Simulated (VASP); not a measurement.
# SiB4 (Im-3m) in VASP: single point with PBE

Aim: the single point of SiB4 with PBE.

Everything below comes from runs of VASP 6.6.1. Logs are shortened: lines on timing, memory, paths and dates and some standing lists are left out, and cuts for length are marked.

## (1) The cell of the first run

It takes space group Im-3m (No. 229, cubic). The conventional cell has a = 4.539 Å, b = 4.539 Å, c = 4.539 Å, α = 90.00°, β = 90.00°, γ = 90.00°. Si (site symmetry m-3m) has 8 B at 1.97 Å within 2.6 Å. B (site symmetry -3m) has 2 Si at 1.97 Å and 6 B at 2.27 Å within 2.6 Å.

## (2) Single point, PBE

The input, INCAR:

```
PREC = Accurate ; ENCUT = 500
EDIFF = 1E-6 ; ISMEAR = 0
SIGMA = 0.1 ; LREAL = False
LASPH = True ; NELM = 120
ALGO = Normal ; ISIF = 2
LWAVE = False ; LCHARG = False
GGA = PE ; NBANDS = 16
GGA_COMPAT = False
```

The input, KPOINTS:

```
regular mesh
0
Gamma
  12 12 12
```

The input, POSCAR:

```
SiB4
1.0
   -2.2694665039      2.2694665039      2.2694665039
    2.2694665039     -2.2694665039      2.2694665039
    2.2694665039      2.2694665039     -2.2694665039
Si B
1 4
Direct
    0.0000000000      0.0000000000      0.0000000000
    0.0000000000      0.0000000000      0.5000000000
    0.0000000000      0.5000000000      0.0000000000
    0.5000000000      0.0000000000      0.0000000000
    0.5000000000      0.5000000000      0.5000000000
```

Potentials or basis: VASP PAW PBE potentials, release 64 (Si, B).

Command:

```console
$ cat potpaw_PBE.64/Si/POTCAR potpaw_PBE.64/B/POTCAR > POTCAR
$ mpirun -np 1 vasp_std > vasp.out
```

OUTCAR:

```text
PREC = Accurate
   ENCUT = 500
   EDIFF = 1E-6
   ISMEAR = 0
   LREAL = False
   LASPH = True
   NELM = 120
   ISIF = 2
   GGA = PE

 ion  position               nearest neighbor table
   1  0.000  0.000  0.000-   2 1.97   3 1.97   4 1.97   5 1.97   2 1.97   3 1.97   4 1.97   5 1.97

   2  0.000  0.000  0.500-   1 1.97   1 1.97
   3  0.000  0.500  0.000-   1 1.97   1 1.97
   4  0.500  0.000  0.000-   1 1.97   1 1.97
   5  0.500  0.500  0.500-   1 1.97   1 1.97

  LATTYP: Found a body centered cubic cell.
 ALAT       =     4.5389330078

  Lattice vectors:

 A1 = (  -2.2694665039,   2.2694665039,   2.2694665039)
 A2 = (   2.2694665039,  -2.2694665039,   2.2694665039)
 A3 = (   2.2694665039,   2.2694665039,  -2.2694665039)

Analysis of symmetry for initial positions (statically):
=====================================================================
 Subroutine PRICEL returns:
 Original cell was already a primitive cell.

 Routine SETGRP: Setting up the symmetry group for a
 body centered cubic supercell.

 Subroutine GETGRP returns: Found 48 space group operations
 (whereof 48 operations were pure point group operations)
 out of a pool of 48 trial point group operations.

The static configuration has the point symmetry O_h .

Analysis of symmetry for dynamics (positions and initial velocities):
=====================================================================
 Subroutine PRICEL returns:
 Original cell was already a primitive cell.

 Routine SETGRP: Setting up the symmetry group for a
 body centered cubic supercell.

 Subroutine GETGRP returns: Found 48 space group operations
 (whereof 48 operations were pure point group operations)
 out of a pool of 48 trial point group operations.

The dynamic configuration has the point symmetry O_h .

 Subroutine INISYM returns: Found 48 space group operations
 (whereof 48 operations are pure point group operations),
 and found     1 'primitive' translations

----------------------------------------------------------------------------------------

                                     Primitive cell

  volume of cell :      46.7554

  direct lattice vectors                    reciprocal lattice vectors
    -2.269466504  2.269466504  2.269466504     0.000000000  0.220316096  0.220316096
     2.269466504 -2.269466504  2.269466504     0.220316096  0.000000000  0.220316096
     2.269466504  2.269466504 -2.269466504     0.220316096  0.220316096  0.000000000
[... 94 lines left out ...]
   IBRION =     -1    ionic relax: 0-MD 1-quasi-New 2-CG
   NFREE  =      0    steps in history (QN), initial steepest desc. (CG)
   ISIF   =      2    stress and relaxation
   ISYM   =      2    0-nonsym 1-usesym 2-fastsym
   POTIM  = 0.5000    time-step for ionic-motion
   TEBEG  =    0.0;   TEEND  =   0.0 temperature during run
   PSTRESS=    0.0 pullay stress
   NELECT =      16.0000    total number of electrons
   NUPDOWN=      -1.0000    fix difference up-down
   EMIN   =  10.00;   EMAX   =-10.00  energy-range for DOS
   EFERMI =   0.00;   METHOD = LEGACY
   ISMEAR =     0;   SIGMA  =   0.10  broadening in eV -4-tet -1-fermi 0-gaus
   EFERMI_NEDOS =   21; number of points for ismear=-14 and -15
   IALGO  =     38    algorithm
   IMIX   =      4    mixing-type and parameters
     AMIX     =   0.40;   BMIX     =  1.00
     AMIX_MAG =   1.60;   BMIX_MAG =  1.00
  volume/ion in A,a.u.               =       9.35        63.10
  Fermi-wavevector in a.u.,A,eV,Ry     =   1.145085  2.163897 17.840226  1.311220
  Thomas-Fermi vector in A             =   2.281775
   LORBIT       =      0    0 simple, 1 ext, 2 COOP (PROOUT), +10 PAW based schemes
   GGA     = PE    functional components
   LHFCALC =     F    Hartree Fock is set to
   AEXX    =    0.0000 exact exchange contribution
   IVDW    =     0    specifies the selected vdW correction
   LEPSILON=     F    determine dielectric tensor
   LRPA    =     F    only Hartree local field effects (RPA)
 non-spin polarized calculation
 Gauss-broadening in eV      SIGMA  =   0.10
  energy-cutoff  :      500.00
  volume of cell :       46.76
 maximum number of plane-waves:      1205
 NGX is ok and might be reduce to    30

 number of electron      15.9999999 magnetization

 Free energy of the ion-electron system (eV)
  ---------------------------------------------------
  ext. energy  EPLUGINS =         0.00000000
  ---------------------------------------------------
  free energy    TOTEN  =       -25.22084203 eV

  energy without entropy =      -25.21146856  energy(sigma->0) =      -25.21615530

 E-fermi :   6.5015     XC(G=0): -11.2515

 val. band max:        6.4997605074   @ k =   0.2500   0.2500   0.0833
 cond. band min:       6.5121153474   @ k =   0.0833   0.0833   0.0833
 fundamental gap:      0.0123548400
 Fermi energy:         6.5014637392

 k-point     1 :       0.0000    0.0000    0.0000
  band No.  band energies     occupation
      1      -8.1674      2.00000
      2       0.6719      2.00000
      3       0.6719      2.00000
      4       0.6719      2.00000
      5       4.3339      2.00000
      6       4.3339      2.00000
[... 433 lines left out ...]
      3      -1.2370      2.00000
      4      -0.3405      2.00000
      5       2.8205      2.00000
      6       2.8580      2.00000
[... 8 lines left out ...]
     15      14.6999      0.00000
     16      14.7086      0.00000

 [... further k-points ...]

------------------------ aborting loop because EDIFF is reached ----------------------------------------

  FORCE on cell =-STRESS in cart. coord.  units (eV):
  Direction    XX          YY          ZZ          XY          YZ          ZX
  --------------------------------------------------------------------------------------
  -------------------------------------------------------------------------------------
  Total       -0.0727604     -0.0727604     -0.0727604     -0.0000000      0.0000000     -0.0000000
  in kB       -2.4932999     -2.4932999     -2.4932999     -0.0000000      0.0000000     -0.0000000
  external PRESSURE =      -2.4932999 kB  Pullay stress =       0.0000000 kB

 VOLUME and BASIS-vectors are now :
 -----------------------------------------------------------------------------
  energy-cutoff  :      500.00
  volume of cell :       46.76
      direct lattice vectors                 reciprocal lattice vectors
    -2.269466504  2.269466504  2.269466504     0.000000000  0.220316096  0.220316096
     2.269466504 -2.269466504  2.269466504     0.220316096  0.000000000  0.220316096
     2.269466504  2.269466504 -2.269466504     0.220316096  0.220316096  0.000000000

 POSITION                                       TOTAL-FORCE (eV/Angst)
 -----------------------------------------------------------------------------------
      0.00000      0.00000      0.00000        -0.000000     -0.000000     -0.000000
      1.13473      1.13473     -1.13473        -0.000000      0.000000      0.000000
      1.13473     -1.13473      1.13473        -0.000000     -0.000000     -0.000000
     -1.13473      1.13473      1.13473         0.000000      0.000000     -0.000000
      1.13473      1.13473      1.13473         0.000000     -0.000000     -0.000000
 -----------------------------------------------------------------------------------
    total drift:                                0.000000      0.000000     -0.000000

  FREE ENERGIE OF THE ION-ELECTRON SYSTEM (eV)
  ---------------------------------------------------
  free  energy   TOTEN  =       -25.2208420276 eV

  energy  without entropy=      -25.2114685631  energy(sigma->0) =      -25.21615530
```

Run time: 66 s. Hardware: 1 thread of Intel Xeon (Emerald Rapids), shared host; peak memory 0.18 GiB.

What came out:

```yaml
Free_energy: -25.2208 eV
Pressure: -0.2 GPa
Band_gap_on_the_k_mesh: zero (bands 8 and 9 overlap by 3.34 eV)
```

Levels at points of the mesh, in eV from the Fermi level:
| k point | band 4 | band 5 | band 6 | band 7 | band 8 | band 9 | band 10 | band 11 | band 12 | band 13 |
| --- | --- | --- | --- | --- | --- | --- | --- | --- | --- | --- |
| (0.00, 0.00, 0.00) | -5.83 | -2.17 | -2.17 | -2.17 | -1.74 | -1.74 | -1.74 | 1.23 | 5.18 | 5.18 |
| (0.50, 0.00, 0.00) | -5.76 | -4.76 | -4.70 | -0.33 | 0.70 | 1.49 | 1.55 | 2.99 | 4.35 | 6.34 |
| (0.50, 0.50, 0.50) | -8.61 | -5.95 | -5.95 | -0.42 | -0.42 | -0.42 | 5.33 | 7.90 | 7.90 | 7.90 |
